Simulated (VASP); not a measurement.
# Sn (Fd-3m) in VASP: single point with PBE

Aim: the single point of Sn with PBE.

Everything below comes from runs of VASP 6.6.1. Logs are shortened: lines on timing, memory, paths and dates and some standing lists are left out, and cuts for length are marked.

### Step 1. The cell of the first run

The structure is cubic, space group Fd-3m (No. 227). Conventional cell: a = 6.657 Å, b = 6.657 Å, c = 6.657 Å, α = 90.00°, β = 90.00°, γ = 90.00°. Sn (site symmetry -43m) has 4 Sn at 2.88 Å within 3.8 Å.

This isn't the form of Sn at room conditions, which is tetragonal (white tin).

### Step 2. Single point, PBE

INCAR reads:

```
PREC = Accurate ; ENCUT = 500
EDIFF = 1E-6 ; ISMEAR = -1
SIGMA = 0.1 ; LREAL = F
LASPH = T ; NELM = 120
ALGO = Normal ; ISIF = 2
LWAVE = F ; LCHARG = F
GGA = PE ; NBANDS = 21
GGA_COMPAT = F
```

KPOINTS reads:

```
Automatic mesh
0
Gamma
  8 8 8
```

POSCAR reads:

```
Sn
1.0
    0.0000000000      3.3285998787      3.3285998787
    3.3285998787      0.0000000000      3.3285998787
    3.3285998787      3.3285998787      0.0000000000
Sn
2
Direct
    0.0000000000      0.0000000000      0.0000000000
    0.2500000000      0.2500000000      0.2500000000
```

Potentials or basis: VASP PAW PBE potentials, release 64 (Sn_d).

On the command line:

```sh
> cat potpaw_PBE.64/Sn_d/POTCAR > POTCAR
> mpirun -np 1 vasp_std > vasp.out
```

OUTCAR:

```text
PREC = Accurate
   ENCUT = 500
   EDIFF = 1E-6
   ISMEAR = -1
   LREAL = F
   LASPH = T
   NELM = 120
   ISIF = 2
   GGA = PE

 ion  position               nearest neighbor table
   1  0.000  0.000  0.000-   2 2.88   2 2.88   2 2.88   2 2.88
   2  0.250  0.250  0.250-   1 2.88   1 2.88   1 2.88   1 2.88

  LATTYP: Found a face centered cubic cell.
 ALAT       =     6.6571997574

  Lattice vectors:

 A1 = (   0.0000000000,   3.3285998787,   3.3285998787)
 A2 = (   3.3285998787,   0.0000000000,   3.3285998787)
 A3 = (   3.3285998787,   3.3285998787,   0.0000000000)

Analysis of symmetry for initial positions (statically):
=====================================================================
 Subroutine PRICEL returns:
 Original cell was already a primitive cell.

 Routine SETGRP: Setting up the symmetry group for a
 face centered cubic supercell.

 Subroutine GETGRP returns: Found 48 space group operations
 (whereof 24 operations were pure point group operations)
 out of a pool of 48 trial point group operations.

The static configuration has the point symmetry T_d .
 The point group associated with its full space group is O_h .

Analysis of symmetry for dynamics (positions and initial velocities):
=====================================================================
 Subroutine PRICEL returns:
 Original cell was already a primitive cell.

 Routine SETGRP: Setting up the symmetry group for a
 face centered cubic supercell.

 Subroutine GETGRP returns: Found 48 space group operations
 (whereof 24 operations were pure point group operations)
 out of a pool of 48 trial point group operations.

The dynamic configuration has the point symmetry T_d .
 The point group associated with its full space group is O_h .

 Subroutine INISYM returns: Found 48 space group operations
 (whereof 24 operations are pure point group operations),
 and found     1 'primitive' translations

----------------------------------------------------------------------------------------

                                     Primitive cell

  volume of cell :      73.7590

  direct lattice vectors                    reciprocal lattice vectors
     0.000000000  3.328599879  3.328599879    -0.150213308  0.150213308  0.150213308
     3.328599879  0.000000000  3.328599879     0.150213308 -0.150213308  0.150213308
     3.328599879  3.328599879  0.000000000     0.150213308  0.150213308 -0.150213308
[... 79 lines left out ...]
   LNONCOLLINEAR =      F non collinear calculations
   LSORBIT =      F    spin-orbit coupling
   LASPH  =      T    aspherical Exc in radial PAW
   ENCUT  =  500.0 eV  36.75 Ry    6.06 a.u.   8.58  8.58  8.58*2*pi/ulx,y,z
   NELM   =    120;   NELMIN=  2; NELMDL= -5     # of ELM steps
   EDIFF  = 0.1E-05   stopping-criterion for ELM
   LREAL  =      F    real-space projection
   EDIFFG = 0.1E-04   stopping-criterion for IOM
   NSW    =      0    number of steps for IOM
   IBRION =     -1    ionic relax: 0-MD 1-quasi-New 2-CG
   NFREE  =      0    steps in history (QN), initial steepest desc. (CG)
   ISIF   =      2    stress and relaxation
   ISYM   =      2    0-nonsym 1-usesym 2-fastsym
   POTIM  = 0.5000    time-step for ionic-motion
   TEBEG  =    0.0;   TEEND  =   0.0 temperature during run
   PSTRESS=    0.0 pullay stress
   NELECT =      28.0000    total number of electrons
   NUPDOWN=      -1.0000    fix difference up-down
   EMIN   =  10.00;   EMAX   =-10.00  energy-range for DOS
   EFERMI =   0.00;   METHOD = LEGACY
   ISMEAR =    -1;   SIGMA  =   0.10  broadening in eV -4-tet -1-fermi 0-gaus
   EFERMI_NEDOS =   21; number of points for ismear=-14 and -15
   IALGO  =     38    algorithm
   IMIX   =      4    mixing-type and parameters
     AMIX     =   0.40;   BMIX     =  1.00
     AMIX_MAG =   1.60;   BMIX_MAG =  1.00
  volume/ion in A,a.u.               =      36.88       248.88
  Fermi-wavevector in a.u.,A,eV,Ry     =   1.185375  2.240035 19.117749  1.405115
  Thomas-Fermi vector in A             =   2.321570
   LORBIT       =      0    0 simple, 1 ext, 2 COOP (PROOUT), +10 PAW based schemes
   GGA     = PE    functional components
   LHFCALC =     F    Hartree Fock is set to
   AEXX    =    0.0000 exact exchange contribution
   IVDW    =     0    specifies the selected vdW correction
   LEPSILON=     F    determine dielectric tensor
   LRPA    =     F    only Hartree local field effects (RPA)
 non-spin polarized calculation
  energy-cutoff  :      500.00
  volume of cell :       73.76
 maximum number of plane-waves:      1895
 NGX is ok and might be reduce to    36

 number of electron      28.0000008 magnetization

 Free energy of the ion-electron system (eV)
  ---------------------------------------------------
  ext. energy  EPLUGINS =         0.00000000
  ---------------------------------------------------
  free energy    TOTEN  =        -7.69028631 eV

  energy without entropy =       -7.67947356  energy(sigma->0) =       -7.68487994

 E-fermi :   4.8099     XC(G=0):  -8.5459

 val. band max:        4.7175896340   @ k =   0.5000   0.0000   0.0000
 cond. band min:       4.8123968355   @ k =   0.3750   0.0000   0.0000
 fundamental gap:      0.0948072015
 Fermi energy:         4.8098711014

 k-point     1 :       0.0000    0.0000    0.0000
  band No.  band energies     occupation
      1     -16.6862      2.00000
      2     -16.6862      2.00000
      3     -16.6862      2.00000
      4     -16.6364      2.00000
      5     -16.6364      2.00000
      6     -16.3848      2.00000
[... 565 lines left out ...]
     20      13.2836      0.00000
     21      13.6534      0.00000

 [... further k-points ...]

------------------------ aborting loop because EDIFF is reached ----------------------------------------

  FORCE on cell =-STRESS in cart. coord.  units (eV):
  Direction    XX          YY          ZZ          XY          YZ          ZX
  --------------------------------------------------------------------------------------
  -------------------------------------------------------------------------------------
  Total       -0.0031104     -0.0031104     -0.0031104     -0.0000000      0.0000000      0.0000000
  in kB       -0.0675632     -0.0675632     -0.0675632     -0.0000000      0.0000000      0.0000000
  external PRESSURE =      -0.0675632 kB  Pullay stress =       0.0000000 kB

 VOLUME and BASIS-vectors are now :
 -----------------------------------------------------------------------------
  energy-cutoff  :      500.00
  volume of cell :       73.76
      direct lattice vectors                 reciprocal lattice vectors
     0.000000000  3.328599879  3.328599879    -0.150213308  0.150213308  0.150213308
     3.328599879  0.000000000  3.328599879     0.150213308 -0.150213308  0.150213308
     3.328599879  3.328599879  0.000000000     0.150213308  0.150213308 -0.150213308

 POSITION                                       TOTAL-FORCE (eV/Angst)
 -----------------------------------------------------------------------------------
      0.00000      0.00000      0.00000        -0.000000     -0.000000     -0.000000
      1.66430      1.66430      1.66430         0.000000      0.000000      0.000000
 -----------------------------------------------------------------------------------
    total drift:                                0.000000      0.000000      0.000000

  FREE ENERGIE OF THE ION-ELECTRON SYSTEM (eV)
  ---------------------------------------------------
  free  energy   TOTEN  =        -7.6902863141 eV

  energy  without entropy=       -7.6794735647  energy(sigma->0) =       -7.68487994
```

Wall time 29 s (1 thread of Intel Xeon (Emerald Rapids), shared host); peak memory 0.21 GiB.

Results:

```yaml
Free_energy: -7.6903 eV
Pressure: 0.0 GPa
Band_gap_on_the_k_mesh: zero (bands 14 and 15 overlap by 0.23 eV)
```

Caveat: spin-orbit coupling is left out, which moves the levels of the heavy elements.

The gap in the log of VASP goes by the Fermi energy; the results here count the filled bands.